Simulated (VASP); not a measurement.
Write the native input for VASP 6.6.1 that does the following.

- Task: single point
- Functional: LDA
- Potentials or basis: VASP PAW LDA potentials, release 64 (W_sv, C)
- Cutoff: 600 eV
- k mesh: 12 × 12 × 12
- Occupations: methfessel-paxton, width 0.15 eV
- Spin: no spin polarisation
- Dipole correction: no
- Further INCAR settings: ALGO = Normal; EDIFF = 1e-06; NBANDS = 16

The structure of WC lies in POSCAR:

```
WC
1.0
    0.0000000000      2.1926800000      2.1926800000
    2.1926800000      0.0000000000      2.1926800000
    2.1926800000      2.1926800000      0.0000000000
W C
1 1
Direct
    0.0000000000      0.0000000000      0.0000000000
    0.5000000000      0.5000000000      0.5000000000
```

One way to write it, as run:

INCAR

```
SYSTEM = WC
ALGO = Normal
EDIFF = 1E-6
ENCUT = 600
GGA_COMPAT = .False.
ISIF = 2
ISMEAR = 1
LASPH = .True.
LCHARG = .False.
LREAL = .False.
LWAVE = .False.
NBANDS = 16
NELM = 120
PREC = Accurate
SIGMA = 0.15
```

KPOINTS

```
k-points
0
Gamma
  12 12 12
  0 0 0
```

Potentials or basis: VASP PAW LDA potentials, release 64 (W_sv, C).

Run with:

```sh
$ cat potpaw_LDA.64/W_sv/POTCAR potpaw_LDA.64/C/POTCAR > POTCAR
$ mpirun -np 1 vasp_std > vasp.out
```

Results of the run:

```json
{"Pressure": "-14.2 GPa", "Band gap on the k mesh": "zero (bands 9 and 10 overlap by 3.14 eV)"}
```

Caveat: the cell stands under tension; spin-orbit coupling is left out, which moves the levels of the heavy elements.

It took 27 s on 1 thread of Intel(R) Xeon(R) Processor (Emerald Rapids) (shared host), peak memory 0.17 GiB.
